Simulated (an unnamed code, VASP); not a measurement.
**One calculation of La4HfO, two programs**

```
La Hf O
1.0
     0.00000    4.29839    4.29839
     4.29839    0.00000    4.29839
     4.29839    4.29839    0.00000
La Hf O
4 1 1
Direct
  0.60984 0.60984 0.60984
  0.60984 0.60984 0.17048
  0.60984 0.17048 0.60984
  0.17048 0.60984 0.60984
  0.00000 0.00000 0.00000
  0.75000 0.75000 0.75000
```

Alike in both runs: task relaxation of cell and atoms; functional PBE; k mesh 4 × 4 × 4; occupations gaussian, width 0.1 eV; no spin polarisation.

```csv
,VASP,unnamed code
version,VASP 6.6.1,unnamed code
potentials or method,"VASP PAW PBE potentials, release 64 (La, Hf_pv, O)","scalar-relativistic, plane waves, PAW"
plane-wave cutoff (eV),600,420
valence electrons in the cell,60,76
```

```tsv
	VASP	unnamed code	unnamed code less VASP
gap on the k mesh at the Fermi level, each at its own relaxed structure (eV)	none	none	-
relaxed volume (Å³/atom)	37.41	37.36	-0.050
relaxed length of the cell vector where the two differ most in proportion (Å)	6.821	6.818	-0.0031
```

A gap of «none» marks a metal or a gap that the smearing closes. VASP's potentials hold 60 valence electrons a cell and the unnamed code's 76, so a difference there can come from the potentials and not from the codes.

Spin-orbit coupling is off throughout. Noted on VASP's run: the volume moved by over 15 %.

Run times:

- unnamed code: 30 s of wall time on 1 thread of an AMD EPYC 9R45 (Zen 5), started by `dft run input.yaml --threads 1 --pin off --max-ram 2560MiB --backend cpu --events-out ev --progress --plain --runs-dir out`.

Each run was timed once on a host shared with other jobs, which can slow it. The unnamed code's time covers its whole relaxation, of 8 steps. The unnamed code was a development build.
